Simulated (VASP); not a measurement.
**Ca3HgS3: single point with LDA**

Crystal: Ca3HgS3.

```
Hg Ca S
1.0
     5.57799    0.00000    0.00000
     0.00000    5.57799    0.00000
     0.00000    0.00000    5.57799
Hg Ca S
1 3 3
Cartesian
  0.0000 0.0000 0.0000
  2.7890 0.0000 0.0000
  0.0000 2.7890 0.0000
  0.0000 0.0000 2.7890
  0.0000 2.7890 2.7890
  2.7890 0.0000 2.7890
  2.7890 2.7890 0.0000
```

```
Program             : VASP 6.6.1
Task                : single point
Functional          : LDA
Potentials or basis : VASP PAW LDA potentials, release 64 (Hg, Ca_sv, S)
Cutoff              : 500 eV
k mesh              : 4 × 4 × 4
Occupations         : methfessel-paxton, width 0.0159 eV
Spin                : no spin polarisation
```

```yaml
Pressure: 1.8 GPa
Band_gap_on_the_k_mesh: zero (bands 30 and 31 overlap by 0.18 eV)
```

Levels at points of the mesh, in eV from the Fermi level:
```
           k point  band 26  band 27  band 28  band 29  band 30  band 31  band 32  band 33  band 34  band 35
(0.00, 0.00, 0.00)    -1.24    -1.24    -0.16    -0.16    -0.16     1.96     1.96     1.96     2.65     2.65
(0.50, 0.00, 0.00)    -1.82    -1.82    -0.99    -0.49    -0.49    -0.05     1.10     1.10     2.24     3.37
(0.50, 0.50, 0.00)    -1.75    -1.67    -1.67    -1.17     0.01     0.08     0.08     0.20     3.79     4.40
(0.50, 0.50, 0.50)    -1.88    -1.88    -1.88     0.05     0.05     0.17     0.17     0.17     4.60     4.60
```

Run time: 90 s on 1 thread of Intel Xeon 8481C (shared host), peak memory 0.24 GiB.

Caveat: semilocal functionals underestimate gaps, and a narrow one can read as zero; spin-orbit coupling is left out, which moves the levels of the heavy elements.
